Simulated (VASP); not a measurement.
A run of VASP 6.6.1 is set up as follows.

Contents of INCAR:

```
  PREC = Accurate
  ENCUT = 600
  EDIFF = 1E-6
  ISMEAR = 0
  SIGMA = 0.02
  LREAL = False
  LASPH = True
  NELM = 120
  ALGO = Normal
  ISIF = 2
  LWAVE = False
  LCHARG = True
  GGA = PE
  LELF = True
  LVHAR = True
  NBANDS = 18
  GGA_COMPAT = False
```

KPOINTS

```
regular mesh
0
Gamma
  8 8 8
```

Contents of POSCAR:

```
HfO2
1.0
    0.0000000000      2.5490424002      2.5490424002
    2.5490424002      0.0000000000      2.5490424002
    2.5490424002      2.5490424002      0.0000000000
Hf O
1 2
Direct
    0.0000000000      0.0000000000      0.0000000000
    0.7500000000      0.7500000000      0.7500000000
    0.2500000000      0.2500000000      0.2500000000
```

Potentials or basis: VASP PAW PBE potentials, release 64 (Hf_pv, O).

Command:

```sh
$ cat potpaw_PBE.64/Hf_pv/POTCAR potpaw_PBE.64/O/POTCAR > POTCAR
$ mpirun -np 1 vasp_std > vasp.out
```

Problem. Estimate the pressure.

Solution. -3.9 GPa.

Problem. Estimate the band gap on the k mesh.

Solution. 3.76 eV.

Caveat: the cell stands under tension; spin-orbit coupling is left out, which moves the levels of the heavy elements. A k mesh can miss the band edges.

Time and hardware: the PBE single point behind this (3 atoms in its input) needed 19 s on one MPI rank of Intel Xeon 8481C. The host was shared with other jobs, which can slow a run.
